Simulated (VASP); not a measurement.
# Ca (Im-3m) in VASP: a series of runs, part 3 of 3

VASP 6.6.1.

### Step 4. Single point, PBE (44.56 Å³/atom)

This run uses another cell than the first one, of 44.56 Å³/atom.

Contents of INCAR:

```
SYSTEM = Ca
ALGO = Normal ; EDIFF = 1E-6
ENCUT = 520 ; GGA = PE
ISIF = 2 ; ISMEAR = -1
LASPH = .TRUE. ; LCHARG = .TRUE.
LELF = .TRUE. ; LREAL = .FALSE.
LVHAR = .TRUE. ; LWAVE = .FALSE.
NBANDS = 11 ; NELM = 80
PREC = Accurate ; SIGMA = 0.08
```

Contents of KPOINTS:

```
k-points
0
G
  13 13 13
  0 0 0
```

Contents of POSCAR:

```
Ca
1.0
   -2.2333680534      2.2333680534      2.2333680534
    2.2333680534     -2.2333680534      2.2333680534
    2.2333680534      2.2333680534     -2.2333680534
Ca
1
Direct
    0.0000000000      0.0000000000      0.0000000000
```

Potentials or basis: VASP PAW PBE potentials, release 64 (Ca_sv).

The run is started by

```console
cat potpaw_PBE.64/Ca_sv/POTCAR > POTCAR
mpirun -np 1 vasp_std > vasp.out
```

OUTCAR:

```text
SYSTEM = Ca
   EDIFF = 1E-6
   ENCUT = 520
   GGA = PE
   ISIF = 2
   ISMEAR = -1
   LASPH = .TRUE.
   LREAL = .FALSE.
   NELM = 80
   PREC = Accurate

 ion  position               nearest neighbor table
   1  0.000  0.000  0.000-

  LATTYP: Found a body centered cubic cell.
 ALAT       =     4.4667361068

  Lattice vectors:

 A1 = (  -2.2333680534,   2.2333680534,   2.2333680534)
 A2 = (   2.2333680534,  -2.2333680534,   2.2333680534)
 A3 = (   2.2333680534,   2.2333680534,  -2.2333680534)

Analysis of symmetry for initial positions (statically):
=====================================================================
 Subroutine PRICEL returns:
 Original cell was already a primitive cell.

 Routine SETGRP: Setting up the symmetry group for a
 body centered cubic supercell.

 Subroutine GETGRP returns: Found 48 space group operations
 (whereof 48 operations were pure point group operations)
 out of a pool of 48 trial point group operations.

The static configuration has the point symmetry O_h .

Analysis of symmetry for dynamics (positions and initial velocities):
=====================================================================
 Subroutine PRICEL returns:
 Original cell was already a primitive cell.

 Routine SETGRP: Setting up the symmetry group for a
 body centered cubic supercell.

 Subroutine GETGRP returns: Found 48 space group operations
 (whereof 48 operations were pure point group operations)
 out of a pool of 48 trial point group operations.

The dynamic configuration has the point symmetry O_h .

 Subroutine INISYM returns: Found 48 space group operations
 (whereof 48 operations are pure point group operations),
 and found     1 'primitive' translations

----------------------------------------------------------------------------------------

                                     Primitive cell

  volume of cell :      44.5596

  direct lattice vectors                    reciprocal lattice vectors
    -2.233368053  2.233368053  2.233368053     0.000000000  0.223877117  0.223877117
     2.233368053 -2.233368053  2.233368053     0.223877117  0.000000000  0.223877117
     2.233368053  2.233368053 -2.233368053     0.223877117  0.223877117  0.000000000

  length of vectors
     3.868306940  3.868306940  3.868306940     0.316610055  0.316610055  0.316610055

  position of ions in fractional coordinates (direct lattice)
     0.000000000  0.000000000  0.000000000

  ion indices of the primitive-cell ions
   primitive index   ion index
                 1           1

----------------------------------------------------------------------------------------

 KPOINTS: k-points

Automatic generation of k-mesh.
 Grid dimensions read from file:
 generate k-points for:   13   13   13

 Generating k-lattice:

  Cartesian coordinates                     Fractional coordinates (reciprocal lattice)
     0.000000000  0.017221317  0.017221317     0.076923077  0.000000000  0.000000000
     0.017221317  0.000000000  0.017221317     0.000000000  0.076923077  0.000000000
     0.017221317  0.017221317  0.000000000     0.000000000  0.000000000  0.076923077

  Length of vectors
     0.024354620  0.024354620  0.024354620

  Shift w.r.t. Gamma in fractional coordinates (k-lattice)
     0.000000000  0.000000000  0.000000000

 Subroutine IBZKPT returns following result:
 ===========================================

 Found     84 irreducible k-points:

 Following reciprocal coordinates:
            Coordinates               Weight
  0.000000  0.000000  0.000000      1.000000
  0.076923  0.000000  0.000000     12.000000
  0.153846  0.000000  0.000000     12.000000
  0.230769  0.000000  0.000000     12.000000
  0.307692  0.000000  0.000000     12.000000
  0.384615  0.000000  0.000000     12.000000
[... 16 lines left out ...]
  0.153846  0.076923  0.076923     24.000000
  0.230769  0.076923  0.076923     24.000000
 [... further k-points ...]
   k-points           NKPTS =     84   k-points in BZ     NKDIM =     84   number of bands    NBANDS=     11
   number of dos      NEDOS =    301   number of ions     NIONS =      1
   total plane-waves  NPLWV =  27000
   dimension x,y,z NGX =    30 NGY =   30 NGZ =   30
   dimension x,y,z NGXF=    60 NGYF=   60 NGZF=   60
   ions per type =               1
   NGX,Y,Z   is equivalent  to a cutoff of  12.89, 12.89, 12.89 a.u.
   NGXF,Y,Z  is equivalent  to a cutoff of  25.79, 25.79, 25.79 a.u.
 SYSTEM =  Ca
   PREC   = accura    normal or accurate (medium, high low for compatibility)
   ISTART =      0    job   : 0-new  1-cont  2-samecut
   ICHARG =      2    charge: 1-file 2-atom 10-const
   ISPIN  =      1    spin polarized calculation?
   LNONCOLLINEAR =      F non collinear calculations
   LSORBIT =      F    spin-orbit coupling
   LASPH  =      T    aspherical Exc in radial PAW
   ENCUT  =  520.0 eV  38.22 Ry    6.18 a.u.   7.19  7.19  7.19*2*pi/ulx,y,z
   NELM   =     80;   NELMIN=  2; NELMDL= -5     # of ELM steps
   EDIFF  = 0.1E-05   stopping-criterion for ELM
   LREAL  =      F    real-space projection
   EDIFFG = 0.1E-04   stopping-criterion for IOM
   NSW    =      0    number of steps for IOM
   IBRION =     -1    ionic relax: 0-MD 1-quasi-New 2-CG
   NFREE  =      0    steps in history (QN), initial steepest desc. (CG)
   ISIF   =      2    stress and relaxation
   ISYM   =      2    0-nonsym 1-usesym 2-fastsym
   POTIM  = 0.5000    time-step for ionic-motion
   TEBEG  =    0.0;   TEEND  =   0.0 temperature during run
   PSTRESS=    0.0 pullay stress
   NELECT =      10.0000    total number of electrons
   NUPDOWN=      -1.0000    fix difference up-down
   EMIN   =  10.00;   EMAX   =-10.00  energy-range for DOS
   EFERMI =   0.00;   METHOD = LEGACY
   ISMEAR =    -1;   SIGMA  =   0.08  broadening in eV -4-tet -1-fermi 0-gaus
   EFERMI_NEDOS =   21; number of points for ismear=-14 and -15
   IALGO  =     38    algorithm
   IMIX   =      4    mixing-type and parameters
     AMIX     =   0.40;   BMIX     =  1.00
     AMIX_MAG =   1.60;   BMIX_MAG =  1.00
  volume/ion in A,a.u.               =      44.56       300.70
  Fermi-wavevector in a.u.,A,eV,Ry     =   0.994858  1.880009 13.466270  0.989743
  Thomas-Fermi vector in A             =   2.126838
   LORBIT       =      0    0 simple, 1 ext, 2 COOP (PROOUT), +10 PAW based schemes
   GGA     = PE    functional components
   LHFCALC =     F    Hartree Fock is set to
   AEXX    =    0.0000 exact exchange contribution
   IVDW    =     0    specifies the selected vdW correction
   LEPSILON=     F    determine dielectric tensor
   LRPA    =     F    only Hartree local field effects (RPA)
 non-spin polarized calculation
  energy-cutoff  :      520.00
  volume of cell :       44.56
 maximum number of plane-waves:      1216
 NGX is ok and might be reduce to    30
   NGX = 15   NGY = 15   NGZ = 15

 number of electron      10.0000002 magnetization

 Free energy of the ion-electron system (eV)
  ---------------------------------------------------
  ext. energy  EPLUGINS =         0.00000000
  ---------------------------------------------------
  free energy    TOTEN  =        -1.92389050 eV

  energy without entropy =       -1.89221782  energy(sigma->0) =       -1.90805416

 E-fermi :   1.7923     XC(G=0):  -7.5690

 val. band max:        1.7687924154   @ k =  -0.4615  -0.4615   0.1538
 cond. band min:       1.7934209862   @ k =   0.3846   0.1538   0.0769
 fundamental gap:      0.0246285708
 Fermi energy:         1.7922820875

 k-point     1 :       0.0000    0.0000    0.0000
  band No.  band energies     occupation
      1     -40.3925      2.00000
      2     -21.3139      2.00000
      3     -21.3139      2.00000
      4     -21.3139      2.00000
      5      -2.1737      2.00000
      6       4.0134      0.00000
      7       4.0134      0.00000
      8       4.0134      0.00000
      9       5.0101      0.00000
     10       5.0101      0.00000
     11      11.7265      0.00000
[... 309 lines left out ...]
 k-point    24 :       0.2308    0.0769    0.0769
  band No.  band energies     occupation
      1     -40.3842      2.00000
      2     -21.3951      2.00000
      3     -21.3393      2.00000
      4     -21.3194      2.00000
      5      -0.4708      2.00000
      6       2.8914      0.00000
      7       3.1909      0.00000
      8       4.9543      0.00000
      9       5.1382      0.00000
     10       5.3049      0.00000
     11       8.2415      0.00000

 [... further k-points ...]

------------------------ aborting loop because EDIFF is reached ----------------------------------------

  FORCE on cell =-STRESS in cart. coord.  units (eV):
  Direction    XX          YY          ZZ          XY          YZ          ZX
  --------------------------------------------------------------------------------------
  -------------------------------------------------------------------------------------
  Total       -0.2346722     -0.2346722     -0.2346722     -0.0000000     -0.0000000     -0.0000000
  in kB       -8.4378393     -8.4378393     -8.4378393     -0.0000000     -0.0000000     -0.0000000
  external PRESSURE =      -8.4378393 kB  Pullay stress =       0.0000000 kB

 VOLUME and BASIS-vectors are now :
 -----------------------------------------------------------------------------
  energy-cutoff  :      520.00
  volume of cell :       44.56
      direct lattice vectors                 reciprocal lattice vectors
    -2.233368053  2.233368053  2.233368053     0.000000000  0.223877117  0.223877117
     2.233368053 -2.233368053  2.233368053     0.223877117  0.000000000  0.223877117
     2.233368053  2.233368053 -2.233368053     0.223877117  0.223877117  0.000000000

 POSITION                                       TOTAL-FORCE (eV/Angst)
 -----------------------------------------------------------------------------------
      0.00000      0.00000      0.00000        -0.000000     -0.000000     -0.000000
 -----------------------------------------------------------------------------------
    total drift:                               -0.000000     -0.000000      0.000000

  FREE ENERGIE OF THE ION-ELECTRON SYSTEM (eV)
  ---------------------------------------------------
  free  energy   TOTEN  =        -1.9238905014 eV

  energy  without entropy=       -1.8922178249  energy(sigma->0) =       -1.90805416
```

OSZICAR:

```text
N       E                     dE             d eps       ncg     rms          rms(c)
DAV:   1     0.669805800528E+02    0.66981E+02   -0.49528E+03  1848   0.816E+02
DAV:   2    -0.356339656346E+00   -0.67337E+02   -0.66643E+02  2043   0.207E+02
DAV:   3    -0.185406891278E+01   -0.14977E+01   -0.14770E+01  2675   0.305E+01
DAV:   4    -0.192771625290E+01   -0.73647E-01   -0.73359E-01  2470   0.549E+00
DAV:   5    -0.192928815083E+01   -0.15719E-02   -0.15718E-02  2564   0.675E-01    0.225E+00
DAV:   6    -0.192447016008E+01    0.48180E-02   -0.10997E-02  2291   0.114E+00    0.138E+00
DAV:   7    -0.192428734084E+01    0.18282E-03   -0.17397E-02  2123   0.151E+00    0.997E-02
DAV:   8    -0.192386863571E+01    0.41871E-03   -0.17988E-03  2223   0.413E-01    0.202E-02
DAV:   9    -0.192388904148E+01   -0.20406E-04   -0.96938E-05  2472   0.783E-02    0.633E-03
DAV:  10    -0.192389130219E+01   -0.22607E-05   -0.74490E-06  2716   0.223E-02    0.846E-04
DAV:  11    -0.192389050136E+01    0.80083E-06   -0.25119E-07  1409   0.480E-03
   1 F= -.19238905E+01 E0= -.19080542E+01  d E =-.316727E-01
```

Wall time 63 s (1 thread of Intel Xeon 8259CL, shared host); peak memory 0.19 GiB.

What came out:

```yaml
Free_energy: -1.9239 eV
Pressure: -0.8 GPa
Band_gap_on_the_k_mesh: zero (bands 5 and 6 overlap by 0.25 eV)
```

### Step 5. Overview

```csv
cell,gap on the mesh (eV),pressure (GPa)
"a = 3.794 Å, angles 109.5°, 1 atom",none,0.1
"a = 3.831 Å, angles 109.5°, 1 atom",none,-0.4
"a = 3.868 Å, angles 109.5°, 1 atom",none,-0.8
```

Alike in all rows: task single point; level PBE; potentials or basis VASP PAW PBE potentials, release 64 (Ca_sv); no spin polarisation; k mesh 13 × 13 × 13; cutoff (eV) 520; smearing fermi-dirac 0.08 eV.

Total energies depend on the potentials used, so only differences within one code and one set of settings carry meaning.

The gap in the log of VASP goes by the Fermi energy; the results here count the filled bands.